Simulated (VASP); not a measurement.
# K (P6_3/mmc) in VASP: notebook, part 2 of 2

VASP 6.6.1. The steps go on from the part before.

## (3) Single point, PBE

This run uses another cell than the first one, of 67.84 Å³/atom.

INCAR

```
PREC     = Accurate       # precision mode
ENCUT    = 520            # plane-wave cutoff, eV
EDIFF    = 1E-6           # SCF threshold, eV
ISMEAR   = -1             # smearing method
SIGMA    = 0.1            # smearing width, eV
LREAL    = False          # projectors in reciprocal space
LASPH    = True           # aspherical terms in the spheres
NELM     = 60             # most SCF steps
ALGO     = Normal         # electronic algorithm
ISIF     = 2              # what is computed and relaxed
LWAVE    = False          # write WAVECAR
LCHARG   = False          # write CHGCAR
GGA      = PE             # functional
NBANDS   = 26             # bands
```

KPOINTS

```
regular mesh
0
Gamma
  8 8 3
```

POSCAR

```
K
1.0
    4.5854600357      0.0000000000      0.0000000000
   -2.2927300178      3.9711248789      0.0000000000
    0.0000000000      0.0000000000     14.9027451160
K
4
Direct
    0.0000000000      0.0000000000      0.0000000000
    0.0000000000      0.0000000000      0.5000000000
    0.3333333333      0.6666666667      0.2500000000
    0.6666666667      0.3333333333      0.7500000000
```

Potentials or basis: VASP PAW PBE potentials, release 64 (K_sv).

Launch:

```sh
> cat potpaw_PBE.64/K_sv/POTCAR > POTCAR
> mpirun -np 1 vasp_std > vasp.out
```

OUTCAR:

```text
PREC = Accurate
   ENCUT = 520
   EDIFF = 1E-6
   ISMEAR = -1
   LREAL = False
   LASPH = True
   NELM = 60
   ISIF = 2
   GGA = PE

 ion  position               nearest neighbor table
   1  0.000  0.000  0.000-
   2  0.000  0.000  0.500-
   3  0.333  0.667  0.250-
   4  0.667  0.333  0.750-

  LATTYP: Found a hexagonal cell.
 ALAT       =     4.5854600357
 C/A-ratio  =     3.2500000000

  Lattice vectors:

 A1 = (   4.5854600357,   0.0000000000,   0.0000000000)
 A2 = (  -2.2927300178,   3.9711248789,   0.0000000000)
 A3 = (   0.0000000000,   0.0000000000,  14.9027451160)

Analysis of symmetry for initial positions (statically):
=====================================================================
 Subroutine PRICEL returns:
 Original cell was already a primitive cell.

 Routine SETGRP: Setting up the symmetry group for a
 hexagonal supercell.

 Subroutine GETGRP returns: Found 24 space group operations
 (whereof 12 operations were pure point group operations)
 out of a pool of 24 trial point group operations.

The static configuration has the point symmetry D_3d.
 The point group associated with its full space group is D_6h.

Analysis of symmetry for dynamics (positions and initial velocities):
=====================================================================
 Subroutine PRICEL returns:
 Original cell was already a primitive cell.

 Routine SETGRP: Setting up the symmetry group for a
 hexagonal supercell.

 Subroutine GETGRP returns: Found 24 space group operations
 (whereof 12 operations were pure point group operations)
 out of a pool of 24 trial point group operations.

The dynamic configuration has the point symmetry D_3d.
[... 111 lines left out ...]
   NUPDOWN=      -1.0000    fix difference up-down
   EMIN   =  10.00;   EMAX   =-10.00  energy-range for DOS
   EFERMI =   0.00;   METHOD = LEGACY
   ISMEAR =    -1;   SIGMA  =   0.10  broadening in eV -4-tet -1-fermi 0-gaus
   EFERMI_NEDOS =   21; number of points for ismear=-14 and -15
   IALGO  =     38    algorithm
   IMIX   =      4    mixing-type and parameters
     AMIX     =   0.40;   BMIX     =  1.00
     AMIX_MAG =   1.60;   BMIX_MAG =  1.00
  volume/ion in A,a.u.               =      67.84       457.82
  Fermi-wavevector in a.u.,A,eV,Ry     =   0.834939  1.577806  9.484936  0.697123
  Thomas-Fermi vector in A             =   1.948414
   LORBIT       =      0    0 simple, 1 ext, 2 COOP (PROOUT), +10 PAW based schemes
   GGA     = PE    functional components
   LHFCALC =     F    Hartree Fock is set to
   AEXX    =    0.0000 exact exchange contribution
   IVDW    =     0    specifies the selected vdW correction
   LEPSILON=     F    determine dielectric tensor
   LRPA    =     F    only Hartree local field effects (RPA)
 non-spin polarized calculation
  energy-cutoff  :      520.00
  volume of cell :      271.37
 maximum number of plane-waves:      7376
 NGX is ok and might be reduce to    36

 number of electron      35.9999999 magnetization

 Free energy of the ion-electron system (eV)
  ---------------------------------------------------
  ext. energy  EPLUGINS =         0.00000000
  ---------------------------------------------------
  free energy    TOTEN  =        -4.21109383 eV

  energy without entropy =       -4.10909200  energy(sigma->0) =       -4.16009292

 E-fermi :   0.0592     XC(G=0):  -5.8490

 val. band max:       -0.0121783287   @ k =   0.2500   0.2500   0.3333
 cond. band min:       0.1165179292   @ k =   0.3750   0.1250   0.3333
 fundamental gap:      0.1286962578
 Fermi energy:         0.0592009505

 k-point     1 :       0.0000    0.0000    0.0000
  band No.  band energies     occupation
      1     -32.0164      2.00000
      2     -32.0138      2.00000
      3     -32.0134      2.00000
      4     -32.0108      2.00000
      5     -15.5502      2.00000
      6     -15.5062      2.00000
[... 569 lines left out ...]
     25       1.9946      0.00000
     26       2.2066      0.00000

------------------------ aborting loop because EDIFF is reached ----------------------------------------

  FORCE on cell =-STRESS in cart. coord.  units (eV):
  Direction    XX          YY          ZZ          XY          YZ          ZX
  --------------------------------------------------------------------------------------
  -------------------------------------------------------------------------------------
  Total        0.6345360      0.6345360      0.5818533      0.0000000     -0.0000000      0.0000000
  in kB        3.7463137      3.7463137      3.4352739      0.0000000     -0.0000000      0.0000000
  external PRESSURE =       3.6426338 kB  Pullay stress =       0.0000000 kB

 VOLUME and BASIS-vectors are now :
 -----------------------------------------------------------------------------
  energy-cutoff  :      520.00
  volume of cell :      271.37
      direct lattice vectors                 reciprocal lattice vectors
     4.585460036  0.000000000  0.000000000     0.218080627  0.125908909  0.000000000
    -2.292730018  3.971124879  0.000000000     0.000000000  0.251817817  0.000000000
     0.000000000  0.000000000 14.902745116     0.000000000  0.000000000  0.067101731

 POSITION                                       TOTAL-FORCE (eV/Angst)
 -----------------------------------------------------------------------------------
      0.00000      0.00000      0.00000        -0.000000      0.000000      0.000000
      0.00000      0.00000      7.45137        -0.000000      0.000000      0.000000
     -0.00000      2.64742      3.72569        -0.000000      0.000000     -0.000000
      2.29273      1.32371     11.17706         0.000000      0.000000      0.000000
 -----------------------------------------------------------------------------------
    total drift:                               -0.000000      0.000000      0.000000

  FREE ENERGIE OF THE ION-ELECTRON SYSTEM (eV)
  ---------------------------------------------------
  free  energy   TOTEN  =        -4.2110938259 eV

  energy  without entropy=       -4.1090920041  energy(sigma->0) =       -4.16009292
```

stdout:

```text
POSCAR found type information on POSCAR K
 POSCAR found :  1 types and       4 ions
 scaLAPACK will be used
 LDA part: xc-table for (Slater+PW92), standard interpolation
 POSCAR, INCAR and KPOINTS ok, starting setup
 FFT: planning ... GRIDC
 FFT: planning ... GRID_SOFT
 FFT: planning ... GRID
 WAVECAR not read
 entering main loop
```

Wall time 62 s (1 thread of Intel Xeon 6975P-C (Granite Rapids), shared host); peak memory 0.4 GiB.

What came out:

```
Free energy            : -4.2111 eV
Pressure               : 0.4 GPa
Band gap on the k mesh : zero (bands 18 and 19 overlap by 2.15 eV)
```

## (4) Single point, PBE (67.84 Å³/atom)

This run uses another cell than the first one, of 67.84 Å³/atom.

INCAR

```
SYSTEM = K
ALGO     = Normal         ! electronic algorithm
EDIFF    = 1E-6           ! SCF threshold, eV
ENCUT    = 520            ! plane-wave cutoff, eV
GGA      = PE             ! functional
ISIF     = 2              ! what is computed and relaxed
ISMEAR   = -1             ! smearing method
LASPH    = .True.         ! aspherical terms in the spheres
LCHARG   = .False.        ! write CHGCAR
LREAL    = .False.        ! projectors in reciprocal space
LWAVE    = .False.        ! write WAVECAR
NBANDS   = 26             ! bands
NELM     = 80             ! most SCF steps
PREC     = Accurate       ! precision mode
SIGMA    = 0.1            ! smearing width, eV
```

KPOINTS

```
k-points
0
Gamma
  8 8 3
  0 0 0
```

POSCAR is that of step 3.

Launch:

```sh
> cat potpaw_PBE.64/K_sv/POTCAR > POTCAR
> mpirun -np 1 vasp_std > vasp.out
```

Wall time 57 s (1 thread of Intel Xeon 6975P-C (Granite Rapids), shared host); peak memory 0.4 GiB.

Results (log left out):

| Quantity | Value |
| --- | --- |
| Free energy | -4.2111 eV |
| Pressure | 0.4 GPa |
| Band gap on the k mesh | zero (bands 18 and 19 overlap by 2.15 eV) |

Levels at points of the mesh, in eV from the Fermi level:
```
           k point  band 14  band 15  band 16  band 17  band 18  band 19  band 20  band 21  band 22  band 23
(0.00, 0.00, 0.00)   -15.52   -15.52   -15.52    -2.27    -1.50    -1.50     0.34     0.61     2.82     2.84
(0.50, 0.00, 0.00)   -15.54   -15.53   -15.53     0.16     0.23     0.63     0.64     0.86     0.92     1.81
```

The gap in the log of VASP goes by the Fermi energy; the results here count the filled bands.